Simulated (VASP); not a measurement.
Wanted: the native input for a VASP 6.6.1 run.

- Task: single point
- Functional: PBEsol
- Potentials or basis: VASP PAW PBE potentials, release 64 (Bi_d, Co)
- Cutoff: 520 eV
- k mesh: 7 × 7 × 7
- Occupations: fermi-dirac, width 0.1 eV
- Spin: no spin polarisation
- Dipole correction: no
- k mesh for the DOS: 11 × 11 × 11
- Occupations for the DOS: tetrahedron
- Further INCAR settings: ALGO = Normal; EDIFF = 1e-06; NBANDS = 35

CoBi3:

```xyz
4
Lattice="4.5776 0.0000 0.0000 0.0000 4.5776 0.0000 0.0000 0.0000 4.5776" Properties=species:S:1:pos:R:3 pbc="T T T"
Bi    0.0000    2.2888    2.2888
Bi    2.2888    0.0000    2.2888
Bi    2.2888    2.2888    0.0000
Co    0.0000    0.0000    0.0000
```

These files were run (other wordings do the same):

POSCAR

```
CoBi3
1.0
    4.5775660000      0.0000000000      0.0000000000
    0.0000000000      4.5775660000      0.0000000000
    0.0000000000      0.0000000000      4.5775660000
Bi Co
3 1
Direct
    0.0000000000      0.5000000000      0.5000000000
    0.5000000000      0.0000000000      0.5000000000
    0.5000000000      0.5000000000      0.0000000000
    0.0000000000      0.0000000000      0.0000000000
```

INCAR.step1

```
ALGO = Normal ; EDIFF = 1E-6
ENCUT = 520 ; GGA = PS
GGA_COMPAT = F ; ISIF = 2
ISMEAR = -1 ; LASPH = T
LCHARG = T ; LMAXMIX = 4
LORBIT = 11 ; LREAL = F
LWAVE = F ; NBANDS = 35
NEDOS = 2001 ; NELM = 120
PREC = Accurate ; SIGMA = 0.1
```

KPOINTS.step1

```
k-points
0
Gamma
  7 7 7
```

INCAR.step2

```
ALGO = Normal ; EDIFF = 1E-6
ENCUT = 520 ; GGA = PS
GGA_COMPAT = F ; ICHARG = 11
ISIF = 2 ; ISMEAR = -5
LASPH = T ; LCHARG = F
LMAXMIX = 4 ; LORBIT = 11
LREAL = F ; LWAVE = F
NBANDS = 35 ; NEDOS = 2001
NELM = 120 ; PREC = Accurate
SIGMA = 0.1
```

KPOINTS.step2

```
k-points
0
Gamma
  11 11 11
```

Potentials or basis: VASP PAW PBE potentials, release 64 (Bi_d, Co).

The run is started by

```console
$ cat potpaw_PBE.64/Bi_d/POTCAR potpaw_PBE.64/Co/POTCAR > POTCAR
$ cp INCAR.step1 INCAR
$ cp KPOINTS.step1 KPOINTS
$ mpirun -np 1 vasp_std > vasp.out
$ cp INCAR.step2 INCAR
$ cp KPOINTS.step2 KPOINTS
$ mpirun -np 1 vasp_std > vasp.out
```

It gave:

```
Valence electrons inside the program's atomic spheres : Bi 12.81; Co 7.90
```

Caveat: the run has no spin polarisation.

Run time: 3.3 min on 1 thread of Intel(R) Xeon(R) Platinum 8375C CPU @ 2.90GHz (Ice Lake) (shared host), peak memory 0.3 GiB.
